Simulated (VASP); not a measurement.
Si2Mo:

```
Si Mo
1.0
    -1.60532    1.60532    3.94356
     1.60532   -1.60532    3.94356
     1.60532    1.60532   -3.94356
Si Mo
2 1
Direct
  0.33300 0.33300 0.00000
  0.66700 0.66700 0.00000
  0.00000 0.00000 0.00000
```

* Program: VASP 6.6.1
* Task: relaxation of cell and atoms
* Functional: PBEsol
* Potentials or basis: VASP PAW PBE potentials, release 64 (Si, Mo_sv)
* Cutoff: 600 eV
* k mesh: 14 × 14 × 14
* Occupations: gaussian, width 0.05 eV
* Spin: no spin polarisation

At the start: pressure -4.5 GPa; volume 13.55 Å³/atom.

Where does the relaxation end?

Over 8 steps the energy falls by 5.8 meV/atom and the volume is 13.29 Å³/atom (-1.9 %); space group I4/mmm (No. 139, to 0.1 Å) before and after.

The path:
```
step  energy change (eV)  largest force (eV/Å)  pressure (GPa)  volume (Å³)
   1              0.0000                0.3479           -4.48        40.65
   2              0.0206                0.1031            8.71        38.46
   3             -0.0154                0.1847            0.38        39.76
   4             -0.0154                0.1811            0.45        39.75
   5             -0.0173                0.0177            0.16        39.83
   6             -0.0173                0.0037            0.11        39.85
   7             -0.0173                0.0045           -0.17        39.89
   8             -0.0173                0.0009            0.00        39.86
```

Final structure:
```cif
data_structure
_symmetry_space_group_name_H-M 'P 1'
_symmetry_Int_Tables_number 1
_cell_length_a 4.5165
_cell_length_b 4.5165
_cell_length_c 4.5165
_cell_angle_alpha 138.612
_cell_angle_beta 138.612
_cell_angle_gamma 59.967
_cell_volume 39.86
loop_
_atom_site_label
_atom_site_type_symbol
_atom_site_fract_x
_atom_site_fract_y
_atom_site_fract_z
_atom_site_occupancy
Si1 Si 0.33506 0.33506 0.00000 1
Si2 Si 0.66494 0.66494 0.00000 1
Mo1 Mo 0.00000 0.00000 0.00000 1
```

Caveat: the PAW data sets were made with another functional, which shifts forces and pressure a little.

The PBEsol cell relaxation behind this (3 atoms in its input) took 24 min of wall time on one MPI rank of virtual AMD Turin. The command was `mpirun -np 1 vasp_std > vasp.out`. The host was shared with other jobs, which can slow a run.
